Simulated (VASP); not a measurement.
A run of VASP 6.6.1 is set up as follows.

File INCAR:

```
SYSTEM = CaF2
  PREC = Accurate
  ENCUT = 600
  EDIFF = 1E-6
  ISMEAR = 0
  SIGMA = 0.01
  LREAL = .False.
  LASPH = .True.
  NELM = 120
  ALGO = Normal
  ISIF = 2
  LWAVE = .False.
  LCHARG = .True.
  GGA = PS
  LELF = .True.
  LVHAR = .True.
  NBANDS = 19
  GGA_COMPAT = .False.
```

KPOINTS

```
regular mesh
0
Gamma
  5 5 5
  0 0 0
```

Contents of POSCAR:

```
CaF2
1.0
    0.0000000000      2.7310000000      2.7310000000
    2.7310000000      0.0000000000      2.7310000000
    2.7310000000      2.7310000000      0.0000000000
Ca F
1 2
Direct
    0.0000000000      0.0000000000      0.0000000000
    0.2500000000      0.2500000000      0.2500000000
    0.7481691688      0.7518308312      0.7481691688
```

Potentials or basis: VASP PAW PBE potentials, release 64 (Ca_sv, F).

Command:

```sh
$ cat potpaw_PBE.64/Ca_sv/POTCAR potpaw_PBE.64/F/POTCAR > POTCAR
$ mpirun -np 1 vasp_std > vasp.out
```

Task: Estimate the largest force.

Result: 0.044 eV/Å.

Task: Estimate the pressure.

Result: -1.7 GPa.

Task: Predict the band gap on the k mesh.

Result: 7.16 eV (least direct gap 7.35 eV).

Forces on the atoms (eV/Å):
```
Ca   0.000 -0.021  0.000
F    0.000 -0.023  0.000
F    0.000  0.044  0.000
```

Caveat: the PAW data sets were made with another functional, which shifts forces and pressure a little; an odd mesh through Γ misses points on the zone boundary, where band edges can lie.

Run time: the PBEsol single point behind this (3 atoms in its input) took 12 s of wall time on one MPI rank of Intel Xeon 6975P-C (Granite Rapids). The host was shared with other jobs.
